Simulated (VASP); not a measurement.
# La16HO24 (a cell with a defect) in VASP: a series of runs

La16HO24 (a cell with a defect) is run at these levels: PBE; tasks: single point.

Program: VASP 6.6.1. These are calculated values, not measurements. Logs are shortened: lines on timing, memory, paths and dates and some standing lists are left out, and cuts for length are marked.

## (1) The cell of the first run

The cell holds a defect, 41 atoms: a = 7.881 Å, b = 7.881 Å, c = 12.376 Å, α = 90.00°, β = 90.00°, γ = 120.00°.

## (2) Single point, PBE

Input file INCAR:

```
ALGO = Normal
EDIFF = 1E-7
ENCUT = 520
GGA = PE
ISIF = 2
ISMEAR = -1
LASPH = True
LCHARG = True
LELF = True
LREAL = Auto
LVHAR = True
LWAVE = False
NBANDS = 186
NELECT = 320.0
NELM = 60
PREC = Accurate
SIGMA = 0.01
```

Input file KPOINTS:

```
Automatic mesh
0
Gamma
  1 1 1
  0.25 0.25 0.25
```

Input file POSCAR:

```
La16HO24
1.0
    7.8811453700     -0.0000000560      0.0000000000
   -3.9405726365      6.8252721280      0.0000000000
    0.0000000000      0.0000000000     12.3757188400
La O H
16 24 1
Direct
    0.3342585132      0.1648083811      0.3732676864
    0.1695317736      0.3391625262      0.1240518639
    0.3350049404      0.1613845477      0.8754447778
    0.1476219380      0.3161676572      0.6292113617
    0.3338092462      0.6717758244      0.3722629358
    0.1677467593      0.8375888065      0.1198000501
    0.3427647009      0.6627957503      0.8767581172
    0.1737579007      0.8315338172      0.6209643475
    0.8345303143      0.1710269791      0.3752658994
    0.6657618793      0.3396307881      0.1235074060
    0.8351718568      0.1702835566      0.8847831403
    0.6685818589      0.3366943319      0.6268705363
    0.8407038074      0.6712820161      0.3732652477
    0.6661391654      0.8357919033      0.1240579682
    0.8440660972      0.6704115322      0.8754388552
    0.6892050414      0.8576877947      0.6291946802
    0.3354483161      0.1675436174      0.1768792859
    0.1698826492      0.3391595933      0.3242560491
    0.0083505617     -0.0028716869     -0.0029867788
    0.3341515433      0.1649269700      0.6753839133
    0.1650230605      0.3324959108      0.8240850007
   -0.0018976751      0.0072723309      0.5045322387
    0.3354544593      0.6698779328      0.1782141490
    0.1676589159      0.8378196303      0.3234588296
    0.0061675070      0.5057871140     -0.0012948237
    0.3525603531      0.6528393159      0.6587002460
    0.1767512792      0.8287057282      0.8165171284
   -0.0064734194      0.4968358994      0.5003735745
    0.8357275271      0.1696229528      0.1746708998
    0.6648888888      0.3406692450      0.3230427152
    0.4995459342     -0.0009293471     -0.0013369280
    0.8309225813      0.1744100127      0.6865649966
    0.6662776182      0.3391560168      0.8262112937
    0.5085544083      0.0119484996      0.5003406989
    0.8378014872      0.6699564149      0.1768868396
    0.6663733437      0.8356708186      0.3242667810
    0.4988817224      0.5066832310      0.0027772406
    0.8404127672      0.6711457102      0.6753770254
    0.6730361535      0.8404415151      0.8240609130
    0.5069337009      0.4985823948      0.4960095297
    0.4560746887      0.5493142273      0.5526008258
```

Potentials or basis: VASP PAW PBE potentials, release 64 (La, O, H).

Launch:

```
$ cat potpaw_PBE.64/La/POTCAR potpaw_PBE.64/O/POTCAR potpaw_PBE.64/H/POTCAR > POTCAR
$ mpirun -np 1 vasp_std > vasp.out
```

OUTCAR:

```text
EDIFF = 1E-7
   ENCUT = 520
   GGA = PE
   ISIF = 2
   ISMEAR = -1
   LASPH = True
   LREAL = Auto
   NELECT = 320.0
   NELM = 60
   PREC = Accurate

 ion  position               nearest neighbor table
   1  0.334  0.165  0.373-  24 2.32  30 2.34  18 2.39  17 2.43  34 2.73  40 2.74  22 2.81
   2  0.170  0.339  0.124-  23 2.35  29 2.36  17 2.39  18 2.48  37 2.70  25 2.73  19 2.82
   3  0.335  0.161  0.875-  33 2.34  27 2.39  21 2.41  20 2.48  19 2.69  31 2.70
   4  0.148  0.316  0.629-  32 2.28  26 2.34  20 2.38  21 2.42  22 2.61  28 2.79  16 3.61
   5  0.334  0.672  0.372-  36 2.35  24 2.35  18 2.35  23 2.40  34 2.81  28 2.81  40 2.82
   6  0.168  0.838  0.120-  35 2.36  17 2.36  23 2.40  24 2.52  19 2.65  25 2.72  31 2.72
   7  0.343  0.663  0.877-  39 2.35  21 2.35  27 2.38  37 2.64  26 2.70  31 2.75  25 2.75
   8  0.174  0.832  0.621-  38 2.37  20 2.37  27 2.42  26 2.48  28 2.73  34 2.73  22 2.80
   9  0.835  0.171  0.375-  36 2.37  18 2.37  30 2.40  29 2.48  28 2.71  34 2.71  22 2.75
  10  0.666  0.340  0.124-  17 2.35  35 2.35  29 2.41  30 2.47  37 2.73  25 2.79  31 2.79
  11  0.835  0.170  0.885-  21 2.37  39 2.37  33 2.42  32 2.45  25 2.69  31 2.69  19 2.74
  12  0.669  0.337  0.627-  32 2.34  20 2.36  38 2.36  33 2.47  34 2.71  28 2.71  40 2.74
  13  0.841  0.671  0.373-  24 2.32  30 2.34  36 2.39  35 2.43  28 2.73  40 2.74  22 2.81
  14  0.666  0.836  0.124-  23 2.35  29 2.36  35 2.39  36 2.48  37 2.70  31 2.73  19 2.82
  15  0.844  0.670  0.875-  33 2.34  27 2.39  39 2.41  38 2.48  19 2.69  25 2.70
  16  0.689  0.858  0.629-  32 2.28  26 2.34  38 2.38  39 2.42  22 2.61  34 2.79   4 3.61
  17  0.335  0.168  0.177-  10 2.35   6 2.36   2 2.39   1 2.43
[... 7 lines left out ...]
  25  0.006  0.506  0.999-  11 2.69  15 2.70   6 2.72   2 2.73   7 2.75  10 2.79
  26  0.353  0.653  0.659-  16 2.34   4 2.34   8 2.48   7 2.70
  27  0.177  0.829  0.817-   7 2.38   3 2.39  15 2.39   8 2.42
  28  0.994  0.497  0.500-   9 2.71  12 2.71   8 2.73  13 2.73   4 2.79   5 2.81
  29  0.836  0.170  0.175-   2 2.36  14 2.36  10 2.41   9 2.48
  30  0.665  0.341  0.323-  13 2.34   1 2.34   9 2.40  10 2.47
  31  0.500  0.999  0.999-  11 2.69   3 2.70   6 2.72  14 2.73   7 2.75  10 2.79
  32  0.831  0.174  0.687-   4 2.28  16 2.28  12 2.34  11 2.45
  33  0.666  0.339  0.826-  15 2.34   3 2.34  11 2.42  12 2.47
  34  0.509  0.012  0.500-   9 2.71  12 2.71   8 2.73   1 2.73  16 2.79   5 2.81
  35  0.838  0.670  0.177-  10 2.35   6 2.36  14 2.39  13 2.43
  36  0.666  0.836  0.324-   5 2.35   9 2.37  13 2.39  14 2.48
  37  0.499  0.507  0.003-   7 2.64  14 2.70   2 2.70  10 2.73
  38  0.840  0.671  0.675-  12 2.36   8 2.37  16 2.38  15 2.48
  39  0.673  0.840  0.824-   7 2.35  11 2.37  15 2.41  16 2.42
  40  0.507  0.499  0.496-  41 0.99  12 2.74  13 2.74   1 2.74   5 2.82
  41  0.456  0.549  0.553-  40 0.99

  LATTYP: Found a hexagonal cell.
 ALAT       =     7.8811453700
 C/A-ratio  =     1.5702944507

  Lattice vectors:

 A1 = (   7.8811453700,  -0.0000000560,   0.0000000000)
 A2 = (  -3.9405726365,   6.8252721280,   0.0000000000)
 A3 = (   0.0000000000,   0.0000000000,  12.3757188400)

Analysis of symmetry for initial positions (statically):
=====================================================================
 Subroutine PRICEL returns:
 Original cell was already a primitive cell.

 Routine SETGRP: Setting up the symmetry group for a
 hexagonal supercell.

 Subroutine GETGRP returns: Found  1 space group operations
 (whereof  1 operations were pure point group operations)
 out of a pool of 24 trial point group operations.

The static configuration has the point symmetry C_1 .

Analysis of symmetry for dynamics (positions and initial velocities):
=====================================================================
 Subroutine PRICEL returns:
 Original cell was already a primitive cell.

 Routine SETGRP: Setting up the symmetry group for a
 hexagonal supercell.

 Subroutine GETGRP returns: Found  1 space group operations
 (whereof  1 operations were pure point group operations)
 out of a pool of 24 trial point group operations.

The dynamic configuration has the point symmetry C_1 .

 Subroutine INISYM returns: Found  1 space group operations
 (whereof  1 operations are pure point group operations),
 and found     1 'primitive' translations

----------------------------------------------------------------------------------------

                                     Primitive cell

  volume of cell :     665.7018

  direct lattice vectors                    reciprocal lattice vectors
     7.881145370 -0.000000056  0.000000000     0.126885111  0.073257152  0.000000000
    -3.940572636  6.825272128  0.000000000     0.000000001  0.146514305  0.000000000
     0.000000000  0.000000000 12.375718840     0.000000000  0.000000000  0.080803387

  length of vectors
     7.881145370  7.881145369 12.375718840     0.146514305  0.146514305  0.080803387

  position of ions in fractional coordinates (direct lattice)
     0.334258513  0.164808381  0.373267686
     0.169531774  0.339162526  0.124051864
     0.335004940  0.161384548  0.875444778
     0.147621938  0.316167657  0.629211362
     0.333809246  0.671775824  0.372262936
     0.167746759  0.837588807  0.119800050
[... 33 lines left out ...]
     0.506933701  0.498582395  0.496009530
     0.456074689  0.549314227  0.552600826

  ion indices of the primitive-cell ions
   primitive index   ion index
                 1           1
                 2           2
                 3           3
                 4           4
                 5           5
                 6           6
[... 33 lines left out ...]
                40          40
                41          41

----------------------------------------------------------------------------------------

 KPOINTS: Automatic mesh

Automatic generation of k-mesh.
 Grid dimensions read from file:
 generate k-points for:    1    1    1

 Generating k-lattice:

  Cartesian coordinates                     Fractional coordinates (reciprocal lattice)
     0.126885111  0.073257152  0.000000000     1.000000000  0.000000000  0.000000000
     0.000000001  0.146514305  0.000000000    -0.000000000  1.000000000  0.000000000
     0.000000000  0.000000000  0.080803387     0.000000000  0.000000000  1.000000000

  Length of vectors
     0.146514305  0.146514305  0.080803387

  Shift w.r.t. Gamma in fractional coordinates (k-lattice)
     0.250000000  0.250000000  0.250000000

 Subroutine IBZKPT returns following result:
 ===========================================

 Found      6 irreducible k-points:

 Following reciprocal coordinates:
            Coordinates               Weight
  0.250000  0.250000  0.250000      2.000000
 -0.250000  0.500000  0.250000      2.000000
  0.500000  0.250000  0.250000      2.000000
 -0.250000 -0.250000  0.250000      2.000000
  0.250000  0.500000  0.250000      2.000000
  0.500000 -0.250000  0.250000      2.000000
   k-points           NKPTS =      6   k-points in BZ     NKDIM =      6   number of bands    NBANDS=    186
   number of dos      NEDOS =    301   number of ions     NIONS =     41
   total plane-waves  NPLWV = 345600
   dimension x,y,z NGX =    60 NGY =   60 NGZ =   96
   dimension x,y,z NGXF=   120 NGYF=  120 NGZF=  192
   ions per type =              16  24   1
   NGX,Y,Z   is equivalent  to a cutoff of  12.66, 12.66, 12.90 a.u.
   NGXF,Y,Z  is equivalent  to a cutoff of  25.31, 25.31, 25.79 a.u.
 SYSTEM =  unknown system
   PREC   = accura    normal or accurate (medium, high low for compatibility)
   ISTART =      0    job   : 0-new  1-cont  2-samecut
   ICHARG =      2    charge: 1-file 2-atom 10-const
   ISPIN  =      1    spin polarized calculation?
   LNONCOLLINEAR =      F non collinear calculations
   LSORBIT =      F    spin-orbit coupling
   LASPH  =      T    aspherical Exc in radial PAW
   ENCUT  =  520.0 eV  38.22 Ry    6.18 a.u.  14.65 14.65 23.01*2*pi/ulx,y,z
   NELM   =     60;   NELMIN=  2; NELMDL= -5     # of ELM steps
   EDIFF  = 0.1E-06   stopping-criterion for ELM
   LREAL  =      T    real-space projection
   EDIFFG = 0.1E-05   stopping-criterion for IOM
   NSW    =      0    number of steps for IOM
   IBRION =     -1    ionic relax: 0-MD 1-quasi-New 2-CG
   NFREE  =      0    steps in history (QN), initial steepest desc. (CG)
   ISIF   =      2    stress and relaxation
   ISYM   =      2    0-nonsym 1-usesym 2-fastsym
   POTIM  = 0.5000    time-step for ionic-motion
   TEBEG  =    0.0;   TEEND  =   0.0 temperature during run
   PSTRESS=    0.0 pullay stress
   NELECT =     320.0000    total number of electrons
   NUPDOWN=      -1.0000    fix difference up-down
   EMIN   =  10.00;   EMAX   =-10.00  energy-range for DOS
   EFERMI =   0.00;   METHOD = LEGACY
   ISMEAR =    -1;   SIGMA  =   0.01  broadening in eV -4-tet -1-fermi 0-gaus
   EFERMI_NEDOS =   21; number of points for ismear=-14 and -15
   IALGO  =     38    algorithm
   IMIX   =      4    mixing-type and parameters
     AMIX     =   0.40;   BMIX     =  1.00
     AMIX_MAG =   1.60;   BMIX_MAG =  1.00
  volume/ion in A,a.u.               =      16.24       109.57
  Fermi-wavevector in a.u.,A,eV,Ry     =   1.282424  2.423430 22.376289  1.644611
  Thomas-Fermi vector in A             =   2.414736
   LORBIT       =      0    0 simple, 1 ext, 2 COOP (PROOUT), +10 PAW based schemes
   GGA     = PE    functional components
   LHFCALC =     F    Hartree Fock is set to
   AEXX    =    0.0000 exact exchange contribution
   IVDW    =     0    specifies the selected vdW correction
   LEPSILON=     F    determine dielectric tensor
   LRPA    =     F    only Hartree local field effects (RPA)
 non-spin polarized calculation
  energy-cutoff  :      520.00
  volume of cell :      665.70
 maximum number of plane-waves:     17910
 NGX is ok and might be reduce to    60

 number of electron     319.9999992 magnetization

 Free energy of the ion-electron system (eV)
  ---------------------------------------------------
  ext. energy  EPLUGINS =         0.00000000
  ---------------------------------------------------
  free energy    TOTEN  =      -345.83311281 eV

  energy without entropy =     -345.83311281  energy(sigma->0) =     -345.83311281

 E-fermi :   6.0887     XC(G=0): -10.3748

 val. band max:        5.7732737253   @ k =  -0.2500  -0.2500   0.2500
 cond. band min:       9.7161241781   @ k =   0.2500   0.5000   0.2500
 fundamental gap:      3.9428504528
 Fermi energy:         6.0886766088

 k-point     1 :       0.2500    0.2500    0.2500
  band No.  band energies     occupation
      1     -23.9544      2.00000
      2     -23.9047      2.00000
      3     -23.8891      2.00000
      4     -23.8712      2.00000
      5     -23.8449      2.00000
      6     -23.8385      2.00000
[... 1039 lines left out ...]
    171      10.4900      0.00000
    172      10.5167      0.00000
 [bands above 172 left out]

------------------------ aborting loop because EDIFF is reached ----------------------------------------

  FORCE on cell =-STRESS in cart. coord.  units (eV):
  Direction    XX          YY          ZZ          XY          YZ          ZX
  --------------------------------------------------------------------------------------
  -------------------------------------------------------------------------------------
  Total       -9.4743894     -4.3100027     -8.7535233      4.5123870     -0.0685072      0.0858085
  in kB      -22.8024793    -10.3730957    -21.0675353     10.8601838     -0.1648796      0.2065195
  external PRESSURE =     -18.0810368 kB  Pullay stress =       0.0000000 kB

 VOLUME and BASIS-vectors are now :
 -----------------------------------------------------------------------------
  energy-cutoff  :      520.00
  volume of cell :      665.70
      direct lattice vectors                 reciprocal lattice vectors
     7.881145370 -0.000000056  0.000000000     0.126885111  0.073257152  0.000000000
    -3.940572636  6.825272128  0.000000000     0.000000001  0.146514305  0.000000000
     0.000000000  0.000000000 12.375718840     0.000000000  0.000000000  0.080803387

 POSITION                                       TOTAL-FORCE (eV/Angst)
 -----------------------------------------------------------------------------------
      1.98490      1.12486      4.61946        -0.122000      0.079678     -0.008836
     -0.00039      2.31488      1.53523         0.135262     -0.074205      0.011873
      2.00428      1.10149     10.83426        -0.135348      0.065537      0.002656
     -0.08245      2.15793      7.78694         0.093998     -0.044980      0.016381
     -0.01638      4.58505      4.60702        -0.131090      0.071251     -0.010722
     -1.97854      5.71677      1.48261         0.117254     -0.068398      0.013599
[... 33 lines left out ...]
      2.03052      3.40296      6.13847         0.061974     -0.036107     -0.093394
      1.42978      3.74922      6.83883        -0.068865      0.038334      0.073629
 -----------------------------------------------------------------------------------
    total drift:                                0.016198      0.002888     -0.002135

  FREE ENERGIE OF THE ION-ELECTRON SYSTEM (eV)
  ---------------------------------------------------
  free  energy   TOTEN  =      -345.8331128064 eV

  energy  without entropy=     -345.8331128064  energy(sigma->0) =     -345.83311281
```

It took 69 min on 1 thread of Intel Xeon Platinum 8259CL at 2.50GHz (Skylake/Cascade Lake), shared host; peak memory 1 GiB.

What came out:

```yaml
Free_energy: -345.8331 eV
Largest_force: 0.176 eV/Å
```

Forces in eV/Å, atoms in the order of the input:
```
La  -0.122  0.080 -0.009
La   0.135 -0.074  0.012
La  -0.135  0.066  0.003
La   0.094 -0.045  0.016
La  -0.131  0.071 -0.011
La   0.117 -0.068  0.014
La  -0.124  0.070 -0.018
La   0.152 -0.087  0.017
La  -0.137  0.078 -0.021
La   0.131 -0.075  0.009
La  -0.126  0.072 -0.013
La   0.138 -0.078  0.042
La  -0.132  0.064 -0.008
La   0.134 -0.078  0.010
La  -0.126  0.083  0.004
La   0.086 -0.055  0.018
O   -0.124  0.075 -0.006
O    0.131 -0.083  0.006
O   -0.006  0.006  0.010
O   -0.142  0.073 -0.002
O    0.128 -0.069 -0.002
O   -0.011  0.004  0.024
O   -0.128  0.076 -0.002
O    0.119 -0.068  0.004
O    0.000  0.004  0.005
O   -0.094  0.054 -0.022
O    0.132 -0.075 -0.003
O   -0.006 -0.003 -0.003
O   -0.135  0.079 -0.004
O    0.117 -0.068 -0.011
O   -0.003 -0.001  0.000
O   -0.063  0.039 -0.027
O    0.130 -0.079  0.009
O    0.001  0.005 -0.004
O   -0.123  0.072 -0.004
O    0.135 -0.074  0.009
O    0.002  0.000 -0.013
O   -0.134  0.086  0.002
O    0.124 -0.077 -0.010
O    0.062 -0.036 -0.093
H   -0.069  0.038  0.074
```

Caveat: the cell carries a net charge on a neutralising background, which shifts energy and pressure; the cell is charged against a uniform background, so pressure and absolute levels hang on convention; spin-orbit coupling is left out, which moves the levels of the heavy elements.

[end of part 1 of 2]
